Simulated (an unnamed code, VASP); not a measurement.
# BaO: VASP beside the unnamed code

```xyz
2
Lattice="0.0000 2.7719 2.7719 2.7719 0.0000 2.7719 2.7719 2.7719 0.0000" Properties=species:S:1:pos:R:3 pbc="T T T"
Ba    0.0000    0.0000    0.0000
O     2.7719    2.7719    2.7719
```

Alike in both runs: task single point; functional PBE0; k mesh 6 × 6 × 6; no spin polarisation.

```csv
,VASP,unnamed code
version,VASP 6.6.1,unnamed code
potentials or method,"VASP PAW PBE potentials, release 64 (Ba_sv, O)","plane waves, PAW"
plane-wave cutoff (eV),520,420
occupations,"gaussian, width 0.01 eV",fixed
valence electrons in the cell,16,16
```

The unnamed code gave:

```
gap on the k mesh at the Fermi level (eV) : 4.05
pressure (GPa)                            : -0.5
```

Problem. Which values does VASP return?

Solution. gap on the k mesh at the Fermi level (eV): 3.99; pressure (GPa): 1.0.

The unnamed code's warnings: stress exchange threshold loose, stress scf threshold loose.

Neither program's run includes spin-orbit coupling.

Time and hardware:

- unnamed code: 56 s of wall time on 2 threads of an Arm Neoverse V1, started by `dft run input.yaml --threads 2 --pin off --max-ram 2211MiB --backend cpu --events-out ev --progress --plain --runs-dir out`.

Each run was timed once on a shared host, so it is rough. A time includes anything else that the run computed. The unnamed code was a development build.
